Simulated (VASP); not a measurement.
MoS2: single point with PBE

The system is MoS2, a slab with vacuum.

```xyz
3
Lattice="3.1848 0.0000 0.0000 1.5924 2.7581 0.0000 0.0000 0.0000 12.1254" Properties=species:S:1:pos:R:3 pbc="T T T"
S     3.1848    1.8387    4.5000
S     3.1848    1.8387    7.6254
Mo    1.5924    0.9194    6.0627
```

| Item | Value |
| --- | --- |
| Program | VASP 6.6.1 |
| Task | single point |
| Functional | PBE |
| Potentials or basis | VASP PAW PBE potentials, release 64 (S, Mo_sv) |
| Cutoff | 400 eV |
| k mesh | 12 × 12 × 1 |
| Occupations | gaussian, width 0.02 eV |
| Spin | no spin polarisation |

* Largest force: 0.009 eV/Å
* Band gap on the k mesh: 1.67 eV (least direct gap 1.68 eV)

Forces on the atoms (eV/Å):
```
S    0.000  0.000  0.009
S    0.000  0.000 -0.009
Mo   0.000  0.000  0.000
```

Levels at points of the mesh, in eV from the valence-band top:
```tsv
k point	band 9	band 10	band 11	band 12	band 13	band 14	band 15	band 16	band 17	band 18
(0.00, 0.00, 0.00)	-2.60	-1.76	-1.50	-1.50	0.00	2.76	2.76	3.01	3.01	5.15
(0.50, 0.00, 0.00)	-4.06	-3.15	-1.87	-0.97	-0.62	2.24	2.75	3.88	4.31	6.16
```

Run time: 37 s on 1 thread of Intel(R) Xeon(R) Processor (Emerald Rapids), with other jobs on the host, peak memory 0.2 GiB.
